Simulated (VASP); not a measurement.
A run of VASP 6.6.1 is set up as follows.

Contents of INCAR:

```
ALGO     = Normal         # electronic algorithm
EDIFF    = 1E-6           # SCF threshold, eV
ENCUT    = 520            # plane-wave cutoff, eV
GGA      = PE             # functional
ISIF     = 2              # what is computed and relaxed
ISMEAR   = -1             # smearing method
LASPH    = T              # aspherical terms in the spheres
LCHARG   = F              # write CHGCAR
LREAL    = Auto         
LWAVE    = F              # write WAVECAR
NBANDS   = 158            # bands
NELM     = 100            # most SCF steps
PREC     = Accurate       # precision mode
SIGMA    = 0.01           # smearing width, eV
```

Contents of KPOINTS:

```
k-points
0
Gamma
  3 3 3
```

POSCAR

```
C16SeO31
1.0
   -5.4970732800      5.4970732800      5.4970732800
    5.4970732800     -5.4970732800      5.4970732800
    5.4970732800      5.4970732800     -5.4970732800
C Se O
16 1 31
Direct
   -0.0393099285     -0.0393099285     -0.0393099285
    0.4965580018      0.4992371269      0.0045084369
    0.4992371269      0.0045084369      0.4965580018
    0.0045084369      0.4965580018      0.4992371269
    0.2596314411      0.5276043683      0.2608460431
    0.7455462854     -0.0028428756      0.2426262409
    0.7491248863      0.4921569259      0.7482783645
    0.2568824139     -0.0065315600      0.7475229438
    0.2608460431      0.2596314411      0.5276043683
    0.7482783645      0.7491248863      0.4921569259
    0.7475229438      0.2568824139     -0.0065315600
    0.2426262409      0.7455462854     -0.0028428756
    0.5276043683      0.2608460431      0.2596314411
   -0.0065315600      0.7475229438      0.2568824139
   -0.0028428756      0.2426262409      0.7455462854
    0.4921569259      0.7482783645      0.7491248863
    0.1388393639      0.1388393639      0.1388393639
    0.6204410418      0.6251835714      0.1217349546
    0.6251835714      0.1217349546      0.6204410418
    0.1217349546      0.6204410418      0.6251835714
    0.7523347125      0.4838323453      0.6243306601
    0.2508070994     -0.0023476241      0.6244397984
    0.2578982683      0.5240207816      0.1365964861
    0.7372217116     -0.0067018792      0.1161525521
    0.6243306601      0.7523347125      0.4838323453
    0.1365964861      0.2578982683      0.5240207816
    0.1161525521      0.7372217116     -0.0067018792
    0.6244397984      0.2508070994     -0.0023476241
    0.4838323453      0.6243306601      0.7523347125
   -0.0067018792      0.1161525521      0.7372217116
   -0.0023476241      0.6244397984      0.2508070994
    0.5240207816      0.1365964861      0.2578982683
    0.8382366294      0.8382366294      0.8382366294
    0.3726019907      0.3730372141      0.8874993074
    0.3730372141      0.8874993074      0.3726019907
    0.8874993074      0.3726019907      0.3730372141
    0.2619142895      0.5293358743      0.3849768386
    0.7541160673      0.0015402079      0.3693843786
    0.7454144193      0.5007318315      0.8720992529
    0.2628779813     -0.0107106383      0.8703213969
    0.3849768386      0.2619142895      0.5293358743
    0.8720992529      0.7454144193      0.5007318315
    0.8703213969      0.2628779813     -0.0107106383
    0.3693843786      0.7541160673      0.0015402079
    0.5293358743      0.3849768386      0.2619142895
   -0.0107106383      0.8703213969      0.2628779813
    0.0015402079      0.3693843786      0.7541160673
    0.5007318315      0.8720992529      0.7454144193
```

Potentials or basis: VASP PAW PBE potentials, release 64 (C, Se, O).

Run with:

```console
$ cat potpaw_PBE.64/C/POTCAR potpaw_PBE.64/Se/POTCAR potpaw_PBE.64/O/POTCAR > POTCAR
$ mpirun -np 1 vasp_std > vasp.out
```

Q: Estimate the band gap on the k mesh.

A: 4.61 eV.

Q: Estimate the largest force.

A: 0.711 eV/Å.

Stress tensor (GPa, compression positive):
```
4.54 0.05 0.05
0.05 4.54 0.05
0.05 0.05 4.54
```

Time and hardware: the PBE single point behind this (48 atoms in its input) needed 22 min (wall time) on one MPI rank of Intel Xeon 8481C. The host was shared, so the time is rough.
